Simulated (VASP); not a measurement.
# SbSe5 (F-43m) in VASP: notebook, part 2 of 2

VASP 6.6.1. Earlier steps stand in the parts before.

## 3. Relaxation of cell and atoms, PBE

This run uses another cell than the first one, of 27.75 Å³/atom.

File INCAR:

```
SYSTEM = SbSe5
  PREC = Accurate
  ENCUT = 500
  EDIFF = 1E-7
  ISMEAR = 0
  SIGMA = 0.2
  LREAL = .False.
  LASPH = .True.
  NELM = 120
  ALGO = Normal
  ISIF = 3
  LWAVE = .False.
  LCHARG = .False.
  GGA = PE
  IBRION = 2
  NSW = 36
  EDIFFG = -0.08
  GGA_COMPAT = .False.
  NELMIN = 4
```

File KPOINTS:

```
regular mesh
0
Gamma
  3 3 3
  0 0 0
```

File POSCAR:

```
SbSe5
1.0
    0.0000000000      4.3663578600      4.3663578600
    4.3663578600      0.0000000000      4.3663578600
    4.3663578600      4.3663578600      0.0000000000
Sb Se
1 5
Direct
    0.0000000000      0.0000000000      0.0000000000
    0.3750000000      0.3750000000      0.8750000000
    0.3750000000      0.8750000000      0.3750000000
    0.8750000000      0.3750000000      0.3750000000
    0.3750000000      0.3750000000      0.3750000000
    0.7500000000      0.7500000000      0.7500000000
```

Potentials or basis: VASP PAW PBE potentials, release 64 (Sb, Se).

Launch:

```bash
> cat potpaw_PBE.64/Sb/POTCAR potpaw_PBE.64/Se/POTCAR > POTCAR
> mpirun -np 1 vasp_std > vasp.out
```

OUTCAR:

```text
SYSTEM = SbSe5
   PREC = Accurate
   ENCUT = 500
   EDIFF = 1E-7
   ISMEAR = 0
   LREAL = .False.
   LASPH = .True.
   NELM = 120
   ISIF = 3
   GGA = PE
   IBRION = 2
   NSW = 36
   EDIFFG = -0.08
   NELMIN = 4

 ion  position               nearest neighbor table
   1  0.000  0.000  0.000-
   2  0.375  0.375  0.875-
   3  0.375  0.875  0.375-
   4  0.875  0.375  0.375-
   5  0.375  0.375  0.375-
   6  0.750  0.750  0.750-

  LATTYP: Found a face centered cubic cell.
 ALAT       =     8.7327157200

  Lattice vectors:

 A1 = (   0.0000000000,   4.3663578600,   4.3663578600)
 A2 = (   4.3663578600,   0.0000000000,   4.3663578600)
 A3 = (   4.3663578600,   4.3663578600,   0.0000000000)

Analysis of symmetry for initial positions (statically):
=====================================================================
 Subroutine PRICEL returns:
 Original cell was already a primitive cell.

 Routine SETGRP: Setting up the symmetry group for a
 face centered cubic supercell.

 Subroutine GETGRP returns: Found 24 space group operations
 (whereof 24 operations were pure point group operations)
 out of a pool of 48 trial point group operations.

The static configuration has the point symmetry T_d .

Analysis of symmetry for dynamics (positions and initial velocities):
=====================================================================
 Subroutine PRICEL returns:
 Original cell was already a primitive cell.

 Routine SETGRP: Setting up the symmetry group for a
 face centered cubic supercell.

 Subroutine GETGRP returns: Found 24 space group operations
 (whereof 24 operations were pure point group operations)
 out of a pool of 48 trial point group operations.

The dynamic configuration has the point symmetry T_d .

 Subroutine INISYM returns: Found 24 space group operations
 (whereof 24 operations are pure point group operations),
 and found     1 'primitive' translations

----------------------------------------------------------------------------------------
[... 82 lines left out ...]
   EDIFFG = -.8E-01   stopping-criterion for IOM
   NSW    =     36    number of steps for IOM
   IBRION =      2    ionic relax: 0-MD 1-quasi-New 2-CG
   NFREE  =      1    steps in history (QN), initial steepest desc. (CG)
   ISIF   =      3    stress and relaxation
   ISYM   =      2    0-nonsym 1-usesym 2-fastsym
   POTIM  = 0.5000    time-step for ionic-motion
   TEBEG  =    0.0;   TEEND  =   0.0 temperature during run
   PSTRESS=    0.0 pullay stress
   NELECT =      35.0000    total number of electrons
   NUPDOWN=      -1.0000    fix difference up-down
   EMIN   =  10.00;   EMAX   =-10.00  energy-range for DOS
   EFERMI =   0.00;   METHOD = LEGACY
   ISMEAR =     0;   SIGMA  =   0.20  broadening in eV -4-tet -1-fermi 0-gaus
   EFERMI_NEDOS =   21; number of points for ismear=-14 and -15
   IALGO  =     38    algorithm
   IMIX   =      4    mixing-type and parameters
     AMIX     =   0.40;   BMIX     =  1.00
     AMIX_MAG =   1.60;   BMIX_MAG =  1.00
  volume/ion in A,a.u.               =      27.75       187.25
  Fermi-wavevector in a.u.,A,eV,Ry     =   0.973423  1.839502 12.892227  0.947552
  Thomas-Fermi vector in A             =   2.103801
   LORBIT       =      0    0 simple, 1 ext, 2 COOP (PROOUT), +10 PAW based schemes
   GGA     = PE    functional components
   LHFCALC =     F    Hartree Fock is set to
   AEXX    =    0.0000 exact exchange contribution
   IVDW    =     0    specifies the selected vdW correction
   LEPSILON=     F    determine dielectric tensor
   LRPA    =     F    only Hartree local field effects (RPA)
 conjugate gradient relaxation of ions
 non-spin polarized calculation
 Gauss-broadening in eV      SIGMA  =   0.20
  energy-cutoff  :      500.00
  volume of cell :      166.49
 maximum number of plane-waves:      4279
 NGX is ok and might be reduce to    48

--------------------------------------- Ionic step        1  -------------------------------------------

 number of electron      35.0000003 magnetization

 Free energy of the ion-electron system (eV)
  ---------------------------------------------------
  ext. energy  EPLUGINS =         0.00000000
  ---------------------------------------------------
  free energy    TOTEN  =       -16.61349004 eV

  energy without entropy =      -16.42900722  energy(sigma->0) =      -16.52124863

 E-fermi :   3.1178     XC(G=0):  -9.3452

 val. band max:        3.0945078863   @ k =   0.3333   0.0000   0.0000
 cond. band min:       3.1607303002   @ k =  -0.3333   0.3333   0.0000
 fundamental gap:      0.0662224139
 Fermi energy:         3.1177732219

 k-point     1 :       0.0000    0.0000    0.0000
  band No.  band energies     occupation
      1     -10.9699      2.00000
      2      -8.4744      2.00000
      3      -8.4744      2.00000
      4      -8.4744      2.00000
      5      -8.2871      2.00000
      6      -5.3807      2.00000
[... 364 lines left out ...]
--------------------------------------- Ionic step        8  -------------------------------------------

 number of electron      35.0000001 magnetization

 Free energy of the ion-electron system (eV)
  ---------------------------------------------------
  ext. energy  EPLUGINS =         0.00000000
  ---------------------------------------------------
  free energy    TOTEN  =       -17.84463577 eV

  energy without entropy =      -17.75756932  energy(sigma->0) =      -17.80110255

 E-fermi :   5.6662     XC(G=0): -10.3907

 val. band max:        5.5966009961   @ k =   0.3333   0.0000   0.0000
 cond. band min:       5.7229567958   @ k =  -0.3333   0.3333   0.0000
 fundamental gap:      0.1263557996
 Fermi energy:         5.6661551586

 k-point     1 :       0.0000    0.0000    0.0000
  band No.  band energies     occupation
      1     -10.2588      2.00000
      2      -6.2682      2.00000
      3      -6.2682      2.00000
      4      -6.2682      2.00000
      5      -6.1374      2.00000
      6      -3.0409      2.00000
[... 118 lines left out ...]
  FREE ENERGIE OF THE ION-ELECTRON SYSTEM (eV)
  ---------------------------------------------------
  free  energy   TOTEN  =       -17.8446357691 eV

  energy  without entropy=      -17.7575693238  energy(sigma->0) =      -17.80110255

 reached required accuracy - stopping structural energy minimisation
```

CONTCAR:

```text
SbSe5
   1.00000000000000
     0.0000000000000000    4.0371763907686002    4.0371763907686002
     4.0371763907686002   -0.0000000000000000    4.0371763907686002
     4.0371763907686002    4.0371763907686002    0.0000000000000000
  Sb              Se
     1     5
Direct
     0.0000000000000000    0.0000000000000000    0.0000000000000000
     0.3794145525886915    0.3794145525886915    0.8617563422339256
     0.3794145525886915    0.8617563422339256    0.3794145525886915
     0.8617563422339256    0.3794145525886915    0.3794145525886915
     0.3794145525886915    0.3794145525886915    0.3794145525886915
     0.7500000000000000    0.7500000000000000    0.7500000000000000

  0.00000000E+00  0.00000000E+00  0.00000000E+00
  0.00000000E+00  0.00000000E+00  0.00000000E+00
  0.00000000E+00  0.00000000E+00  0.00000000E+00
  0.00000000E+00  0.00000000E+00  0.00000000E+00
  0.00000000E+00  0.00000000E+00  0.00000000E+00
  0.00000000E+00  0.00000000E+00  0.00000000E+00
```

Wall time 5.2 min (1 thread of Intel Xeon (Emerald Rapids), shared host); peak memory 0.33 GiB.

Results:

```
Free energy                           : -17.8446 eV
Relaxed volume                        : 21.93 Å³/atom
Relaxed cell                          : a = 5.709 Å, b = 5.709 Å, c = 5.709 Å, α = 60.00°, β = 60.00°, γ = 60.00°
Space group after relaxing (to 0.1 Å) : F-43m (No. 216)
Energy gained by relaxing             : 205.2 meV/atom
Ionic steps                           : 8
Pressure after relaxing               : 0.0 GPa
Band gap on the k mesh                : zero (an odd number of electrons rules out a gap without spin polarisation)
```

Step by step:
| step | energy change (eV) | largest force (eV/Å) | pressure (GPa) | volume (Å³) |
| --- | --- | --- | --- | --- |
| 1 | 0.0000 | 0.1328 | -8.47 | 166.49 |
| 2 | -1.1792 | 0.3265 | -1.11 | 133.59 |
| 3 | -1.1882 | 0.3406 | 0.02 | 131.19 |
| 4 | -1.1876 | 0.3441 | 0.35 | 130.54 |
| 5 | -1.2080 | 0.2608 | 0.45 | 130.30 |
| 6 | -1.2263 | 0.0206 | 0.86 | 129.83 |
| 7 | -1.2288 | 0.0102 | -0.60 | 132.88 |
| 8 | -1.2311 | 0.0131 | -0.02 | 131.60 |

Final structure:
```xyz
6
Lattice="0.0000 4.0372 4.0372 4.0372 0.0000 4.0372 4.0372 4.0372 0.0000" Properties=species:S:1:pos:R:3 pbc="T T T"
Sb    0.0000    0.0000    0.0000
Se    5.0108    5.0108    3.0635
Se    5.0108    3.0635    5.0108
Se    3.0635    5.0108    5.0108
Se    3.0635    3.0635    3.0635
Se    6.0558    6.0558    6.0558
```

Caveat: the k points lie up to 0.45 Å⁻¹ apart in the final cell, too coarse for converged energies and pressures of a metal; the volume moved by over 15 % at a fixed basis, so the end points are rough; spin-orbit coupling is left out, which moves the levels of the heavy elements; an odd number of electrons without spin polarisation forces a metal; a magnetic or distorted state may lie lower.

## 4. Relaxation of cell and atoms, PBE

This run uses another cell than the first one, of 27.97 Å³/atom.

File INCAR:

```
SYSTEM = SbSe5
  PREC = Accurate
  ENCUT = 500
  EDIFF = 1E-7
  ISMEAR = 0
  SIGMA = 0.2
  LREAL = .FALSE.
  LASPH = .TRUE.
  NELM = 120
  ALGO = Normal
  ISIF = 3
  LWAVE = .FALSE.
  LCHARG = .FALSE.
  GGA = PE
  IBRION = 2
  NSW = 36
  EDIFFG = -0.08
  GGA_COMPAT = .FALSE.
  NELMIN = 4
```

File KPOINTS:

```
regular mesh
0
G
  3 3 3
  0 0 0
```

File POSCAR:

```
SbSe5
1.0
    0.0000000000      4.3780693000      4.3780693000
    4.3780693000      0.0000000000      4.3780693000
    4.3780693000      4.3780693000      0.0000000000
Sb Se
1 5
Direct
    0.5000000000      0.5000000000      0.5000000000
    0.6594598800      0.6594598800      0.6594598800
    0.6594598800      0.6594598800      0.0216203700
    0.6594598800      0.0216203700      0.6594598800
    0.0216203700      0.6594598800      0.6594598800
    0.0000000000      0.0000000000      0.0000000000
```

Launch:

```bash
> cat potpaw_PBE.64/Sb/POTCAR potpaw_PBE.64/Se/POTCAR > POTCAR
> mpirun -np 1 vasp_std > vasp.out
```

Run time: 7.9 min. Hardware: 1 thread of Intel Xeon 8481C, shared host; peak memory 0.33 GiB.

Results (log left out):

| Item | Value |
| --- | --- |
| Free energy | -16.9353 eV |
| Relaxed volume | 41.32 Å³/atom |
| Relaxed cell | a = 7.052 Å, b = 7.052 Å, c = 7.052 Å, α = 60.00°, β = 60.00°, γ = 60.00° |
| Space group after relaxing (to 0.1 Å) | F-43m (No. 216) |
| Energy gained by relaxing | 1100.7 meV/atom |
| Ionic steps | 9 |
| Pressure after relaxing | 0.2 GPa |
| Largest force after relaxing | 0.062 eV/Å |
| Band gap on the k mesh | zero (an odd number of electrons rules out a gap without spin polarisation) |

Forces in eV/Å, atoms in the order of the input:
```
Sb   0.000  0.000  0.000
Se   0.036  0.036  0.036
Se  -0.036 -0.036  0.036
Se  -0.036  0.036 -0.036
Se   0.036 -0.036 -0.036
Se   0.000  0.000  0.000
```

The path:
```tsv
step	energy change (eV)	largest force (eV/Å)	pressure (GPa)	volume (Å³)
1	0.0000	8.3911	30.15	167.83
2	-5.5024	0.2789	-1.49	330.89
3	-6.3553	1.1799	2.27	238.42
4	-6.3157	1.2304	0.91	254.67
5	-6.3536	1.2260	1.63	245.30
6	-6.5333	0.3514	-0.74	261.39
7	-6.5334	0.3690	-0.69	260.92
8	-6.5761	0.2698	-0.41	255.99
9	-6.6041	0.0625	0.23	247.94
```

Final structure:
```cif
data_structure
_symmetry_space_group_name_H-M 'P 1'
_symmetry_Int_Tables_number 1
_cell_length_a 7.0516
_cell_length_b 7.0516
_cell_length_c 7.0516
_cell_angle_alpha 60.000
_cell_angle_beta 60.000
_cell_angle_gamma 60.000
_cell_volume 247.94
loop_
_atom_site_label
_atom_site_type_symbol
_atom_site_fract_x
_atom_site_fract_y
_atom_site_fract_z
_atom_site_occupancy
Sb1 Sb 0.50000 0.50000 0.50000 1
Se1 Se 0.64841 0.64841 0.64841 1
Se2 Se 0.64841 0.64841 0.05478 1
Se3 Se 0.64841 0.05478 0.64841 1
Se4 Se 0.05478 0.64841 0.64841 1
Se5 Se 0.00000 0.00000 0.00000 1
```

Levels at points of the mesh, in eV from the Fermi level:
```
           k point  band 14  band 15  band 16  band 17  band 18  band 19  band 20  band 21
(0.00, 0.00, 0.00)    -0.82    -0.82     0.15     0.15     0.15     0.27     0.27     0.27
```

Caveat: the k points lie up to 0.36 Å⁻¹ apart in the final cell, too coarse for converged energies and pressures of a metal; the volume moved by over 15 % at a fixed basis, so the end points are rough; the highest band is partly filled, so the run has too few bands; spin-orbit coupling is left out, which moves the levels of the heavy elements; an odd number of electrons without spin polarisation forces a metal; a magnetic or distorted state may lie lower; the relaxation stopped at a loose force limit of 0.08 eV/Å, so its end isn't a converged minimum.

## 5. Relaxation of cell and atoms, PBE

This run uses another cell than the first one, of 33.82 Å³/atom.

File INCAR:

```
  PREC = Accurate
  ENCUT = 500
  EDIFF = 1E-7
  ISMEAR = 0
  SIGMA = 0.2
  LREAL = F
  LASPH = T
  NELM = 120
  ALGO = Normal
  ISIF = 3
  LWAVE = F
  LCHARG = F
  GGA = PE
  IBRION = 2
  NSW = 36
  EDIFFG = -0.08
  GGA_COMPAT = F
  NELMIN = 4
```

File KPOINTS:

```
Automatic mesh
0
Gamma
  3 3 3
```

File POSCAR:

```
SbSe5
1.0
    0.0000000000      4.6642066300      4.6642066300
    4.6642066300      0.0000000000      4.6642066300
    4.6642066300      4.6642066300      0.0000000000
Sb Se
1 5
Direct
    0.7500000000      0.7500000000      0.7500000000
    0.1389315100      0.1389315100      0.1389315100
    0.1389315100      0.1389315100      0.5832054700
    0.1389315100      0.5832054700      0.1389315100
    0.5832054700      0.1389315100      0.1389315100
    0.0000000000      0.0000000000      0.0000000000
```

Launch:

```bash
> cat potpaw_PBE.64/Sb/POTCAR potpaw_PBE.64/Se/POTCAR > POTCAR
> mpirun -np 1 vasp_std > vasp.out
```

Run time: 2.4 min. Hardware: 1 thread of Intel Xeon 8481C, shared host; peak memory 0.33 GiB.

It converged, with:

```
Free energy                           : -16.4755 eV
Relaxed volume                        : 37.93 Å³/atom
Relaxed cell                          : a = 6.853 Å, b = 6.853 Å, c = 6.853 Å, α = 60.00°, β = 60.00°, γ = 60.00°
Space group after relaxing (to 0.1 Å) : F-43m (No. 216)
Energy gained by relaxing             : 120.8 meV/atom
Ionic steps                           : 6
Pressure after relaxing               : 0.3 GPa
Largest force after relaxing          : 0.057 eV/Å
Band gap on the k mesh                : zero (an odd number of electrons rules out a gap without spin polarisation)
```

Forces on the atoms (eV/Å):
```
Sb   0.000  0.000  0.000
Se   0.033  0.033  0.033
Se  -0.033 -0.033  0.033
Se  -0.033  0.033 -0.033
Se   0.033 -0.033 -0.033
Se   0.000  0.000  0.000
```

The path:
```tsv
step	energy change (eV)	largest force (eV/Å)	pressure (GPa)	volume (Å³)
1	0.0000	1.4418	5.45	202.94
2	-0.6475	0.3672	-0.95	238.64
3	-0.6536	0.4368	-0.52	234.94
4	-0.6954	0.3121	-0.28	232.11
5	-0.7243	0.0198	0.34	227.06
6	-0.7247	0.0565	0.26	227.59
```

Final structure:
```cif
data_structure
_symmetry_space_group_name_H-M 'P 1'
_symmetry_Int_Tables_number 1
_cell_length_a 6.8531
_cell_length_b 6.8531
_cell_length_c 6.8531
_cell_angle_alpha 60.000
_cell_angle_beta 60.000
_cell_angle_gamma 60.000
_cell_volume 227.59
loop_
_atom_site_label
_atom_site_type_symbol
_atom_site_fract_x
_atom_site_fract_y
_atom_site_fract_z
_atom_site_occupancy
Sb1 Sb 0.75000 0.75000 0.75000 1
Se1 Se 0.14640 0.14640 0.14640 1
Se2 Se 0.14640 0.14640 0.56080 1
Se3 Se 0.14640 0.56080 0.14640 1
Se4 Se 0.56080 0.14640 0.14640 1
Se5 Se 0.00000 0.00000 0.00000 1
```

Levels at points of the mesh, in eV from the Fermi level:
| k point | band 15 | band 16 | band 17 | band 18 | band 19 | band 20 | band 21 |
| --- | --- | --- | --- | --- | --- | --- | --- |
| (0.00, 0.00, 0.00) | -1.14 | -0.10 | -0.10 | -0.10 | 0.38 | 0.38 | 0.38 |

Caveat: the k points lie up to 0.37 Å⁻¹ apart in the final cell, too coarse for converged energies and pressures of a metal; the highest band is partly filled, so the run has too few bands; spin-orbit coupling is left out, which moves the levels of the heavy elements; an odd number of electrons without spin polarisation forces a metal; a magnetic or distorted state may lie lower; the relaxation stopped at a loose force limit of 0.08 eV/Å, so its end isn't a converged minimum.

## 6. Summary

```csv
cell,gap on the mesh (eV),pressure (GPa),relaxed volume (Å³/atom),largest force (eV/Å)
"relaxed from a = 6.326 Å, angles 60.0°, 6 atoms, atomic positions A",none,-0.6,-,0.01
"relaxed from a = 6.175 Å, angles 60.0°, 6 atoms, atomic positions B",none,0.0,21.93,-
"relaxed from a = 6.192 Å, angles 60.0°, 6 atoms, atomic positions C",none,0.2,41.32,0.06
"relaxed from a = 6.596 Å, angles 60.0°, 6 atoms, atomic positions D",none,0.3,37.93,0.06
```

Alike in all rows: task relaxation of cell and atoms; level PBE; potentials or basis VASP PAW PBE potentials, release 64 (Sb, Se); no spin polarisation; k mesh 3 × 3 × 3; cutoff (eV) 500; smearing gaussian 0.2 eV.

Caveats: all runs use coarse meshes; spin-orbit coupling is left out, which moves the levels of the heavy elements; an odd number of electrons without spin polarisation forces a metal; a magnetic or distorted state may lie lower; the volume moved by over 15 % at a fixed basis, so the end points are rough (at least some runs); the highest band is partly filled, so the run has too few bands (at least some runs); the relaxation stopped at a loose force limit of 0.08 eV/Å, so its end isn't a converged minimum (at least some runs).

Total energies depend on the potentials used, so only differences within one code and one set of settings carry meaning.

The gap in the log of VASP goes by the Fermi energy; the results here count the filled bands.